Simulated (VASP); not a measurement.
# ZnC2 (I4/mmm) in VASP: further runs, part 2 of 2

VASP 6.6.1.

## Step 3: Single point, PBE

This run uses another cell than the first one, of 9.59 Å³/atom, 1.058 times its volume.

The input, INCAR:

```
ALGO     = Normal         # electronic algorithm
EDIFF    = 1E-6           # SCF threshold, eV
ENCUT    = 520            # plane-wave cutoff, eV
GGA      = PE             # functional
ISIF     = 2              # what is computed and relaxed
ISMEAR   = 0              # smearing method
LASPH    = True           # aspherical terms in the spheres
LCHARG   = False          # write CHGCAR
LREAL    = False          # projectors in reciprocal space
LWAVE    = False          # write WAVECAR
NBANDS   = 17             # bands
NELM     = 100            # most SCF steps
PREC     = Accurate       # precision mode
SIGMA    = 0.01           # smearing width, eV
```

The input, KPOINTS:

```
k-points
0
Gamma
  8 8 8
```

The input, POSCAR:

```
ZnC2
1.0
   -1.6826553826      1.6826553826      2.5414414842
    1.6826553826     -1.6826553826      2.5414414842
    1.6826553826      1.6826553826     -2.5414414842
Zn C
1 2
Direct
    0.0000000000      0.0000000000      0.0000000000
    0.6221384347      0.6221384347      0.0000000000
    0.3778615653      0.3778615653      0.0000000000
```

Potentials or basis: VASP PAW PBE potentials, release 64 (Zn, C).

Launch:

```sh
$ cat potpaw_PBE.64/Zn/POTCAR potpaw_PBE.64/C/POTCAR > POTCAR
$ mpirun -np 1 vasp_std > vasp.out
```

OUTCAR:

```text
EDIFF = 1E-6
   ENCUT = 520
   GGA = PE
   ISIF = 2
   ISMEAR = 0
   LASPH = True
   LREAL = False
   NELM = 100
   PREC = Accurate

 ion  position               nearest neighbor table
   1  0.000  0.000  0.000-   2 1.92   3 1.92   2 2.46   3 2.46   2 2.46   2 2.46   2 2.46   3 2.46
                             3 2.46   3 2.46
   2  0.622  0.622  0.000-   3 1.24   1 1.92   1 2.46   1 2.46   1 2.46   1 2.46
   3  0.378  0.378  0.000-   2 1.24   1 1.92   1 2.46   1 2.46   1 2.46   1 2.46

  LATTYP: Found a body centered tetragonal cell.
 ALAT       =     3.3653107652
 C/A-ratio  =     1.5103755115

  Lattice vectors:

 A1 = (  -1.6826553826,   1.6826553826,   2.5414414842)
 A2 = (   1.6826553826,  -1.6826553826,   2.5414414842)
 A3 = (   1.6826553826,   1.6826553826,  -2.5414414842)

Analysis of symmetry for initial positions (statically):
=====================================================================
 Subroutine PRICEL returns:
 Original cell was already a primitive cell.

 Routine SETGRP: Setting up the symmetry group for a
 body centered tetragonal supercell.

 Subroutine GETGRP returns: Found 16 space group operations
 (whereof 16 operations were pure point group operations)
 out of a pool of 16 trial point group operations.

The static configuration has the point symmetry D_4h.

Analysis of symmetry for dynamics (positions and initial velocities):
=====================================================================
 Subroutine PRICEL returns:
 Original cell was already a primitive cell.

 Routine SETGRP: Setting up the symmetry group for a
 body centered tetragonal supercell.

 Subroutine GETGRP returns: Found 16 space group operations
 (whereof 16 operations were pure point group operations)
 out of a pool of 16 trial point group operations.

[... 119 lines left out ...]
   IALGO  =     38    algorithm
   IMIX   =      4    mixing-type and parameters
     AMIX     =   0.40;   BMIX     =  1.00
     AMIX_MAG =   1.60;   BMIX_MAG =  1.00
  volume/ion in A,a.u.               =       9.59        64.74
  Fermi-wavevector in a.u.,A,eV,Ry     =   1.450022  2.740145 28.607128  2.102565
  Thomas-Fermi vector in A             =   2.567682
   LORBIT       =      0    0 simple, 1 ext, 2 COOP (PROOUT), +10 PAW based schemes
   GGA     = PE    functional components
   LHFCALC =     F    Hartree Fock is set to
   AEXX    =    0.0000 exact exchange contribution
   IVDW    =     0    specifies the selected vdW correction
   LEPSILON=     F    determine dielectric tensor
   LRPA    =     F    only Hartree local field effects (RPA)
 non-spin polarized calculation
 Gauss-broadening in eV      SIGMA  =   0.01
  energy-cutoff  :      520.00
  volume of cell :       28.78
 maximum number of plane-waves:       791
 NGX is ok and might be reduce to    28
   NGX = 13   NGY = 13   NGZ = 13

 number of electron      20.0000001 magnetization

 Free energy of the ion-electron system (eV)
  ---------------------------------------------------
  ext. energy  EPLUGINS =         0.00000000
  ---------------------------------------------------
  free energy    TOTEN  =       -15.87406531 eV

  energy without entropy =      -15.87406531  energy(sigma->0) =      -15.87406531

 E-fermi :   4.4426     XC(G=0): -11.8129

 val. band max:        4.3943539539   @ k =  -0.2500   0.3750   0.2500
 cond. band min:       5.5587612658   @ k =   0.5000   0.5000   0.0000
 fundamental gap:      1.1644073119
 Fermi energy:         4.4426154754

 k-point     1 :       0.0000    0.0000    0.0000
  band No.  band energies     occupation
      1     -11.9962      2.00000
      2      -3.8001      2.00000
      3      -2.4352      2.00000
      4      -2.4352      2.00000
      5      -2.3066      2.00000
      6      -2.2000      2.00000
[... 457 lines left out ...]
      4      -2.8522      2.00000
      5      -2.0829      2.00000
      6      -2.0542      2.00000
[... 9 lines left out ...]
     16      19.8882      0.00000
     17      21.9081      0.00000

 [... further k-points ...]

------------------------ aborting loop because EDIFF is reached ----------------------------------------

  FORCE on cell =-STRESS in cart. coord.  units (eV):
  Direction    XX          YY          ZZ          XY          YZ          ZX
  --------------------------------------------------------------------------------------
  -------------------------------------------------------------------------------------
  Total        5.6355586      5.6355586      5.8743246      0.0000000      0.0000000     -0.0000000
  in kB      313.7018561    313.7018561    326.9927021      0.0000000      0.0000000     -0.0000000
  external PRESSURE =     318.1321381 kB  Pullay stress =       0.0000000 kB

 VOLUME and BASIS-vectors are now :
 -----------------------------------------------------------------------------
  energy-cutoff  :      520.00
  volume of cell :       28.78
      direct lattice vectors                 reciprocal lattice vectors
    -1.682655383  1.682655383  2.541441484     0.000000000  0.297149378  0.196738742
     1.682655383 -1.682655383  2.541441484     0.297149378  0.000000000  0.196738742
     1.682655383  1.682655383 -2.541441484     0.297149378  0.297149378  0.000000000

 POSITION                                       TOTAL-FORCE (eV/Angst)
 -----------------------------------------------------------------------------------
      0.00000      0.00000      0.00000         0.000000      0.000000      0.000000
      0.00000      0.00000      3.16226        -0.000000     -0.000000      0.083944
      0.00000      0.00000      1.92063         0.000000      0.000000     -0.083944
 -----------------------------------------------------------------------------------
    total drift:                                0.000000      0.000000      0.000000

  FREE ENERGIE OF THE ION-ELECTRON SYSTEM (eV)
  ---------------------------------------------------
  free  energy   TOTEN  =       -15.8740653094 eV

  energy  without entropy=      -15.8740653094  energy(sigma->0) =      -15.87406531
```

stdout:

```text
POSCAR found type information on POSCAR ZnC
 POSCAR found :  2 types and       3 ions
 scaLAPACK will be used
 LDA part: xc-table for (Slater+PW92), standard interpolation
 POSCAR, INCAR and KPOINTS ok, starting setup
 FFT: planning ... GRIDC
 FFT: planning ... GRID_SOFT
 FFT: planning ... GRID
 WAVECAR not read
 entering main loop
```

Run time: 21 s. Hardware: 1 thread of AMD EPYC 9R45 (Zen 5), shared host; peak memory 0.14 GiB.

Results:

| Item | Value |
| --- | --- |
| Free energy | -15.8741 eV |
| Pressure | 31.8 GPa |
| Largest force | 0.084 eV/Å |
| Band gap on the k mesh | 1.16 eV, indirect (least direct gap 3.20 eV) |

Forces on the atoms (eV/Å):
```
Zn   0.000  0.000  0.000
C    0.000  0.000  0.084
C    0.000  0.000 -0.084
```

A k mesh can miss the band edges. PBE gaps usually lie below the measured ones, often by a third to a half.
